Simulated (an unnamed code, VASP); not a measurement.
# VAu: VASP beside the unnamed code

```
CELL_PARAMETERS angstrom
0.00000 2.88333 2.88333
2.88333 0.00000 2.88333
2.88333 2.88333 0.00000
ATOMIC_POSITIONS crystal
V 0.00000 0.00000 0.00000
Au 0.75000 0.75000 0.75000
```

Alike in both runs: functional r2SCAN; k mesh 6 × 6 × 6; occupations gaussian, width 0.1 eV; collinear spin.

The unnamed code relaxed the structure, and its values are those at the end. VASP's run is a single point on that final structure, the one shown.

|  | VASP | unnamed code |
| --- | --- | --- |
| version | VASP 6.6.1 | unnamed code |
| potentials or method | VASP PAW PBE potentials, release 64 (V_sv, Au) | scalar-relativistic, plane waves, PAW |
| plane-wave cutoff (eV) | 520 | 500 |
| valence electrons in the cell | 24 | 32 |

```csv
,VASP,unnamed code,unnamed code less VASP
gap on the k mesh at the Fermi level (eV),none,none,-
pressure (GPa),0.2,0.1,-0.15
net moment per atom (μB),1.10,1.09,-0.003
size of the moment on the site where the two differ most (μB),2.05,1.91,-0.132
```

VASP's potentials were made for PBE, not for r2SCAN. Site moments also hang on the region over which each program counts them. A gap of «none» marks a metal or a gap that the smearing closes. VASP's potentials hold 24 valence electrons a cell and the unnamed code's 32, so a difference there can come from the potentials and not from the codes.

Spin-orbit coupling is off throughout.

Run times:

|  | VASP | unnamed code |
| --- | --- | --- |
| wall time | not given | 107 s |
| run on | 1 core | 1 thread |
| processor | Intel Xeon Platinum 8488C (Sapphire Rapids) | Intel Xeon Platinum 8259CL (Skylake/Cascade Lake) |
| launch command | `mpirun -np 1 vasp_std > vasp.out` | `dft run input.yaml --threads 1 --pin off --max-ram 2560MiB --backend cpu --events-out ev --progress --plain --runs-dir out` |

Each time is that of a single run on a host shared with other jobs, which can slow it. The unnamed code's time covers its whole relaxation, of 6 steps. The unnamed code was a development build. These times show the scale of the cost.
